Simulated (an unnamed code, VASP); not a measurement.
**NaCaLaF6 in VASP and in the unnamed code**

```
Ca F La Na
1.0
     6.17381    0.00000    0.00000
    -3.08690    5.34668    0.00000
     0.00000    0.00000    3.84855
Ca F La Na
1 6 1 1
Direct
  0.33333 0.66667 0.25840
  0.61564 0.91438 0.75372
  0.29874 0.38436 0.75372
  0.08562 0.70126 0.75372
  0.39292 0.07706 0.24016
  0.68414 0.60708 0.24016
  0.92294 0.31586 0.24016
  0.66667 0.33333 0.73775
  0.00000 0.00000 0.02222
```

Alike in both runs: task single point; functional PBE; k mesh 6 × 6 × 6; occupations gaussian, width 0.02 eV; no spin polarisation; Hubbard terms F p U = 7.0 eV.

|  | VASP | unnamed code |
| --- | --- | --- |
| version | VASP 6.6.1 | unnamed code |
| potentials or method | VASP PAW PBE potentials, release 64 (Ca_sv, F, La, Na_pv) | scalar-relativistic, plane waves, PAW |
| plane-wave cutoff (eV) | 600 | 420 |
| valence electrons in the cell | 70 | 72 |

The unnamed code gave:

| Item | Value |
| --- | --- |
| gap on the k mesh at the Fermi level (eV) | 7.65 |
| least direct gap on the mesh (eV) | 7.65 |
| pressure (GPa) | 0.0 |
| traceless stress, the component that is largest in VASP (GPa) | 0.00 |
| rms of the force components (eV/Å) | 0.001 |

Task: What did VASP give for the same quantities?

Result: gap on the k mesh at the Fermi level (eV): 6.64; least direct gap on the mesh (eV): 6.68; pressure (GPa): -5.2; traceless stress, the component that is largest in VASP (GPa): -0.21; rms of the force components (eV/Å): 0.149.

The programs project onto different local orbitals, so the same U acts differently, and such runs can settle in different states. Atom by atom the forces differ by 0.149 eV/Å (rms over components). VASP's potentials hold 70 valence electrons a cell and the unnamed code's 72, so a difference there can come from the potentials and not from the codes.

Neither program's run includes spin-orbit coupling.

How long it took:

- unnamed code: 23 s of wall time on 8 threads of an Arm Neoverse V1, started by `dft run input.yaml --threads 8 --pin off --max-ram 14336MiB --backend cpu --events-out ev --progress --plain --runs-dir out`.

Each time is that of a single run on a host shared with other jobs, which can slow it. A run may also have computed things that aren't shown. The unnamed code was a development build.
